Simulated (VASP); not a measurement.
A run of VASP 6.6.1 is set up as follows.

Contents of POSCAR:

```
ZnSi10N16
1.0
    7.6633883300      0.0000000000      0.0000000000
   -3.8316941700      6.6366889800      0.0000000000
    0.0000000000      0.0000000000      5.8522780000
Si Zn N
10 1 16
Direct
    0.2117936100      0.8346864100      0.3813386300
    0.8217111200      0.5828747900      0.1244104000
    0.1845201200      0.4145206400      0.3752906600
    0.5723486400      0.7275881100      0.3735133400
    0.7724988600      0.1553571800      0.1244065300
    0.2117823900      0.8347018900      0.8675133000
    0.8105585900      0.5737608400      0.6244165600
    0.1845508700      0.4145356300      0.8734580400
    0.5723765700      0.7276324800      0.8753019500
    0.7642073700      0.1594747700      0.6244028600
    0.4098273500      0.2388321000      0.1244139300
    0.3202557400      0.6781298200      0.3748848200
    0.6951630100      0.3269033500      0.1243975700
    0.9538376000      0.6533674700      0.3757858700
    0.2550783300      0.9493083000      0.1244443200
    0.6943982700      0.7202726700      0.1244111600
    0.4057432300      0.4125991000      0.3636222100
    0.0418844300      0.3051808300      0.1243650100
    0.6966413100      0.0149363600      0.3744216300
    0.3202707800      0.6781423200      0.8739341500
    0.6787369900      0.3227280500      0.6244058900
    0.9538309400      0.6534011600      0.8730424500
    0.2573464700      0.9543549300      0.6244208200
    0.6851398400      0.7131983800      0.6244084400
    0.4057444100      0.4125730000      0.8851969400
    0.0414314600      0.3096915600      0.6243817700
    0.6966178500      0.0149181000      0.8743805100
```

Contents of INCAR.step1:

```
SYSTEM = ZnSi10N16
ALGO = Normal ; EDIFF = 1E-5
ENCUT = 580 ; GGA = PE
GGA_COMPAT = .False. ; ISIF = 2
ISMEAR = -1 ; LASPH = .True.
LREAL = .False. ; LWAVE = .True.
NBANDS = 85 ; NELECT = 136.0
NELM = 120 ; PREC = Accurate
SIGMA = 0.01
```

File INCAR.step2:

```
SYSTEM = ZnSi10N16
AEXX = 0.1 ; ALGO = Normal
EDIFF = 1E-6 ; ENCUT = 580
GGA_COMPAT = .False. ; ISIF = 2
ISMEAR = -1 ; ISTART = 1
LASPH = .True. ; LCHARG = .True.
LELF = .True. ; LHFCALC = .True.
LMIXTAU = .True. ; LREAL = .False.
LVHAR = .True. ; LWAVE = .False.
METAGGA = R2SCAN ; NBANDS = 85
NELECT = 136.0 ; NELM = 120
PREC = Accurate ; PRECFOCK = Fast
SIGMA = 0.01
```

Contents of KPOINTS:

```
k-points
0
Gamma
  1 1 1
  0 0 0
```

Potentials or basis: VASP PAW PBE potentials, release 64 (Si, Zn, N).

The run is started by

```sh
$ cat potpaw_PBE.64/Si/POTCAR potpaw_PBE.64/Zn/POTCAR potpaw_PBE.64/N/POTCAR > POTCAR
$ cp INCAR.step1 INCAR
$ mpirun -np 1 vasp_gam > vasp.out
$ cp INCAR.step2 INCAR
$ mpirun -np 1 vasp_gam > vasp.out
```

(1) Predict the largest force.

## Answers

(1) 0.441 eV/Å.

Caveat: the k points lie up to 1.07 Å⁻¹ apart, too coarse for converged energies, forces and pressures; the cell carries a net charge on a neutralising background, which shifts energy and pressure; the PAW data sets were made with another functional, which shifts forces and pressure a little.

Timing: the r2SCANh single point behind this (27 atoms in its input) took 8.3 min of wall time on one MPI rank of Intel Xeon (Emerald Rapids). The host was shared, so the time is rough.
